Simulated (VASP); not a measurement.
Write the native input for VASP 6.6.1 that does the following.

```yaml
Task: single point
Functional: PBE
Dispersion: D3(BJ)
Potentials_or_basis: VASP PAW PBE potentials, release 64 (Ga_d, Sb)
Cutoff: 400 eV
k_mesh: 9 × 9 × 1
Occupations: gaussian, width 0.01 eV
Spin: no spin polarisation
Dipole_correction: yes
Further_INCAR_settings: ALGO = Normal; EDIFF = 1e-06; NBANDS = 16; NELMDL = -8
```

The structure of GaSb lies in POSCAR:

```
GaSb
1.0
    4.1060000000      0.0000000000      0.0000000000
   -2.0530000000      3.5559003079      0.0000000000
    0.0000000000      0.0000000000     28.0000000000
Ga Sb
1 1
Direct
    0.3333333333      0.6666666667      0.5134821429
    0.6666666667      0.3333333333      0.4865178571
```

These files were run (other wordings do the same):

INCAR

```
  PREC = Accurate
  ENCUT = 400
  EDIFF = 1E-6
  ISMEAR = 0
  SIGMA = 0.01
  LREAL = F
  LASPH = T
  NELM = 120
  ALGO = Normal
  ISIF = 2
  LWAVE = F
  LCHARG = T
  LDIPOL = T
  IDIPOL = 3
  DIPOL = 0.5 0.5 0.500
  GGA = PE
  IVDW = 12
  LELF = T
  LVHAR = T
  LVACPOTAV = T
  NBANDS = 16
  GGA_COMPAT = F
  NELMDL = -8
```

KPOINTS

```
regular mesh
0
Gamma
  9 9 1
```

Potentials or basis: VASP PAW PBE potentials, release 64 (Ga_d, Sb).

Run with:

```bash
$ cat potpaw_PBE.64/Ga_d/POTCAR potpaw_PBE.64/Sb/POTCAR > POTCAR
$ mpirun -np 1 vasp_std > vasp.out
```

It gave:

```json
{
 "Largest force": "0.405 eV/Å",
 "Band gap on the k mesh": "0.81 eV (least direct gap 1.30 eV)",
 "Dispersion energy per atom": "-0.161 eV"
}
```

Caveat: spin-orbit coupling is left out, which moves the levels of the heavy elements.

Run time: 110 s on 1 thread of Intel Xeon 8481C, on a shared host, peak memory 0.38 GiB.
